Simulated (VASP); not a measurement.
# Te2Mo in VASP: further runs, part 2 of 2

VASP 6.6.1. Earlier steps stand in the parts before.

### 5 Single point, PBE (74.14 Å³/atom)

This run uses another cell than the first one.

Contents of INCAR:

```
  PREC = Accurate
  ENCUT = 520
  EDIFF = 1E-6
  ISMEAR = 0
  SIGMA = 0.05
  LREAL = False
  LASPH = True
  NELM = 100
  ALGO = Normal
  ISIF = 2
  LWAVE = False
  LCHARG = True
  GGA = PE
  LELF = True
  LVHAR = True
  NBANDS = 20
```

Contents of KPOINTS:

```
Automatic mesh
0
Gamma
  12 12 2
```

Contents of POSCAR:

```
Te2Mo
1.0
    3.5881327874      0.0000000000      0.0000000000
   -1.7940663937      3.1074141460      0.0000000000
    0.0000000000      0.0000000000     19.9475066048
Te Mo
2 1
Direct
    0.3333333333      0.6666666667      0.8967969900
    0.3333333333      0.6666666667      0.1032030100
    0.0000000000      0.0000000000      0.0000000000
```

Potentials or basis: VASP PAW PBE potentials, release 64 (Te, Mo_sv).

Run with:

```sh
> cat potpaw_PBE.64/Te/POTCAR potpaw_PBE.64/Mo_sv/POTCAR > POTCAR
> mpirun -np 1 vasp_std > vasp.out
```

OUTCAR:

```text
PREC = Accurate
   ENCUT = 520
   EDIFF = 1E-6
   ISMEAR = 0
   LREAL = False
   LASPH = True
   NELM = 100
   ISIF = 2
   GGA = PE

 ion  position               nearest neighbor table
   1  0.333  0.667  0.897-   3 2.92   3 2.92   3 2.92
   2  0.333  0.667  0.103-   3 2.92   3 2.92   3 2.92
   3  0.000  0.000  0.000-   1 2.92   2 2.92   1 2.92   2 2.92   1 2.92   2 2.92

  LATTYP: Found a hexagonal cell.
 ALAT       =     3.5881327874
 C/A-ratio  =     5.5592999999

  Lattice vectors:

 A1 = (   3.5881327874,   0.0000000000,   0.0000000000)
 A2 = (  -1.7940663937,   3.1074141460,   0.0000000000)
 A3 = (   0.0000000000,   0.0000000000,  19.9475066048)

Analysis of symmetry for initial positions (statically):
=====================================================================
 Subroutine PRICEL returns:
 Original cell was already a primitive cell.

 Routine SETGRP: Setting up the symmetry group for a
 hexagonal supercell.

 Subroutine GETGRP returns: Found 12 space group operations
 (whereof 12 operations were pure point group operations)
 out of a pool of 24 trial point group operations.

The static configuration has the point symmetry D_3h.

Analysis of symmetry for dynamics (positions and initial velocities):
=====================================================================
 Subroutine PRICEL returns:
 Original cell was already a primitive cell.

 Routine SETGRP: Setting up the symmetry group for a
 hexagonal supercell.

 Subroutine GETGRP returns: Found 12 space group operations
 (whereof 12 operations were pure point group operations)
 out of a pool of 24 trial point group operations.

The dynamic configuration has the point symmetry D_3h.

 Subroutine INISYM returns: Found 12 space group operations
 (whereof 12 operations are pure point group operations),
[... 112 lines left out ...]
   EFERMI =   0.00;   METHOD = LEGACY
   ISMEAR =     0;   SIGMA  =   0.05  broadening in eV -4-tet -1-fermi 0-gaus
   EFERMI_NEDOS =   21; number of points for ismear=-14 and -15
   IALGO  =     38    algorithm
   IMIX   =      4    mixing-type and parameters
     AMIX     =   0.40;   BMIX     =  1.00
     AMIX_MAG =   1.60;   BMIX_MAG =  1.00
  volume/ion in A,a.u.               =      74.14       500.30
  Fermi-wavevector in a.u.,A,eV,Ry     =   0.800474  1.512676  8.718049  0.640759
  Thomas-Fermi vector in A             =   1.907776
   LORBIT       =      0    0 simple, 1 ext, 2 COOP (PROOUT), +10 PAW based schemes
   GGA     = PE    functional components
   LHFCALC =     F    Hartree Fock is set to
   AEXX    =    0.0000 exact exchange contribution
   IVDW    =     0    specifies the selected vdW correction
   LEPSILON=     F    determine dielectric tensor
   LRPA    =     F    only Hartree local field effects (RPA)
 non-spin polarized calculation
 Gauss-broadening in eV      SIGMA  =   0.05
  energy-cutoff  :      520.00
  volume of cell :      222.41
 maximum number of plane-waves:      6062
 NGX is ok and might be reduce to    28

 number of electron      26.0000003 magnetization

 Free energy of the ion-electron system (eV)
  ---------------------------------------------------
  ext. energy  EPLUGINS =         0.00000000
  ---------------------------------------------------
  free energy    TOTEN  =       -17.30155664 eV

  energy without entropy =      -17.30155664  energy(sigma->0) =      -17.30155664

 E-fermi :   0.0667     XC(G=0):  -4.3088

 val. band max:       -0.3082245367   @ k =   0.3333   0.3333   0.5000
 cond. band min:       0.4050459180   @ k =   0.1667   0.1667   0.0000
 fundamental gap:      0.7132704547
 Fermi energy:         0.0666648837

 k-point     1 :       0.0000    0.0000    0.0000
  band No.  band energies     occupation
      1     -61.2913      2.00000
      2     -35.4066      2.00000
      3     -35.2493      2.00000
      4     -35.2493      2.00000
      5     -12.4128      2.00000
      6     -11.9449      2.00000
[... 541 lines left out ...]
     19       4.9978      0.00000
     20       5.3808      0.00000

 [... further k-points ...]

------------------------ aborting loop because EDIFF is reached ----------------------------------------

  FORCE on cell =-STRESS in cart. coord.  units (eV):
  Direction    XX          YY          ZZ          XY          YZ          ZX
  --------------------------------------------------------------------------------------
  -------------------------------------------------------------------------------------
  Total       -3.7090545     -3.7090545     -9.9385946      0.0000000      0.0000000      0.0000000
  in kB      -26.7188362    -26.7188362    -71.5944396      0.0000000      0.0000000      0.0000000
  external PRESSURE =     -41.6773707 kB  Pullay stress =       0.0000000 kB

 VOLUME and BASIS-vectors are now :
 -----------------------------------------------------------------------------
  energy-cutoff  :      520.00
  volume of cell :      222.41
      direct lattice vectors                 reciprocal lattice vectors
     3.588132787  0.000000000  0.000000000     0.278696486  0.160905491  0.000000000
    -1.794066394  3.107414146  0.000000000     0.000000000  0.321810983  0.000000000
     0.000000000  0.000000000 19.947506605     0.000000000  0.000000000  0.050131579

 POSITION                                       TOTAL-FORCE (eV/Angst)
 -----------------------------------------------------------------------------------
     -0.00000      2.07161     17.88886         0.000000      0.000000      2.411852
     -0.00000      2.07161      2.05864         0.000000      0.000000     -2.411852
      0.00000      0.00000      0.00000        -0.000000      0.000000      0.000000
 -----------------------------------------------------------------------------------
    total drift:                                0.000000     -0.000000     -0.000000

  FREE ENERGIE OF THE ION-ELECTRON SYSTEM (eV)
  ---------------------------------------------------
  free  energy   TOTEN  =       -17.3015566364 eV

  energy  without entropy=      -17.3015566364  energy(sigma->0) =      -17.30155664
```

stdout:

```text
POSCAR found type information on POSCAR TeMo
 POSCAR found :  2 types and       3 ions
 scaLAPACK will be used
 LDA part: xc-table for (Slater+PW92), standard interpolation
 POSCAR, INCAR and KPOINTS ok, starting setup
 FFT: planning ... GRIDC
 FFT: planning ... GRID_SOFT
 FFT: planning ... GRID
 WAVECAR not read
 entering main loop
```

Wall time 6.9 min (1 thread of Oxide Virtual Turin-like, shared host); peak memory 0.39 GiB.

Results:

- Free energy: -17.3016 eV
- Largest force: 2.412 eV/Å
- Band gap on the k mesh: 0.71 eV (least direct gap 1.06 eV)

Forces on the atoms (eV/Å):
```
Te   0.000  0.000  2.412
Te   0.000  0.000 -2.412
Mo   0.000  0.000  0.000
```

Caveat: there is no dipole correction, which matters where the two faces differ; spin-orbit coupling is left out, which moves the levels of the heavy elements.

### 6 Single point, PBE (74.14 Å³/atom)

This run uses another cell than the first one.

Contents of INCAR:

```
ALGO = Normal
EDIFF = 1E-6
ENCUT = 520
GGA = PE
ISIF = 2
ISMEAR = 0
LASPH = T
LCHARG = T
LELF = T
LREAL = F
LVHAR = T
LWAVE = F
NBANDS = 20
NELM = 100
PREC = Accurate
SIGMA = 0.05
```

Contents of KPOINTS:

```
k-points
0
Gamma
  12 12 2
```

Contents of POSCAR:

```
Te2Mo
1.0
    3.8111100002      0.0000000000      0.0000000000
   -1.9055550001      3.3005180767      0.0000000000
    0.0000000000      0.0000000000     17.6816448458
Te Mo
2 1
Direct
    0.3333333333      0.6666666667      0.8967969900
    0.3333333333      0.6666666667      0.1032030100
    0.0000000000      0.0000000000      0.0000000000
```

Potentials or basis: VASP PAW PBE potentials, release 64 (Te, Mo_sv).

Run with:

```sh
> cat potpaw_PBE.64/Te/POTCAR potpaw_PBE.64/Mo_sv/POTCAR > POTCAR
> mpirun -np 1 vasp_std > vasp.out
```

Wall time 5 min (1 thread of Oxide Virtual Turin-like, shared host); peak memory 0.38 GiB.

It converged, with:

```
Free energy            : -17.5886 eV
Largest force          : 1.126 eV/Å
Band gap on the k mesh : 0.72 eV
```

Forces on the atoms (eV/Å):
```
Te   0.000  0.000  1.126
Te   0.000  0.000 -1.126
Mo   0.000  0.000  0.000
```

Levels at points of the mesh, in eV from the valence-band top:
```
           k point  band 9  band 10  band 11  band 12  band 13  band 14  band 15  band 16  band 17  band 18
(0.00, 0.00, 0.00)   -1.59    -1.14    -0.92    -0.92    -0.05     2.37     2.37     2.57     2.57     4.10
(0.50, 0.00, 0.00)   -2.90    -2.04    -1.23    -0.62    -0.46     1.03     1.30     2.81     3.05     3.81
(0.00, 0.00, 0.50)   -1.59    -1.14    -0.92    -0.92    -0.05     2.37     2.37     2.57     2.57     4.16
(0.50, 0.00, 0.50)   -2.90    -2.04    -1.23    -0.62    -0.46     1.03     1.30     2.81     3.05     3.81
```

Caveat: there is no dipole correction, which matters where the two faces differ; spin-orbit coupling is left out, which moves the levels of the heavy elements.

### 7 The runs side by side

```tsv
cell	gap on the mesh (eV)	largest force (eV/Å)
a = 3.575, b = 3.575, c = 18.711 Å, angles 90.0, 90.0, 120.0°, 3 atoms	0.99	1.44
a = 3.735, b = 3.735, c = 18.407 Å, angles 90.0, 90.0, 120.0°, 3 atoms	0.86	1.62
a = 3.888, b = 3.888, c = 16.985 Å, angles 90.0, 90.0, 120.0°, 3 atoms	0.35	0.58
a = 3.588, b = 3.588, c = 19.948 Å, angles 90.0, 90.0, 120.0°, 3 atoms	0.71	2.41
a = 3.811, b = 3.811, c = 17.682 Å, angles 90.0, 90.0, 120.0°, 3 atoms	0.72	1.13
```

Alike in all rows: task single point; level PBE; potentials or basis VASP PAW PBE potentials, release 64 (Te, Mo_sv); no spin polarisation; k mesh 12 × 12 × 2; cutoff (eV) 520; smearing gaussian 0.05 eV.

Caveats: there is no dipole correction, which matters where the two faces differ; spin-orbit coupling is left out, which moves the levels of the heavy elements.

Absolute energies hang on the potentials; compare differences alone.
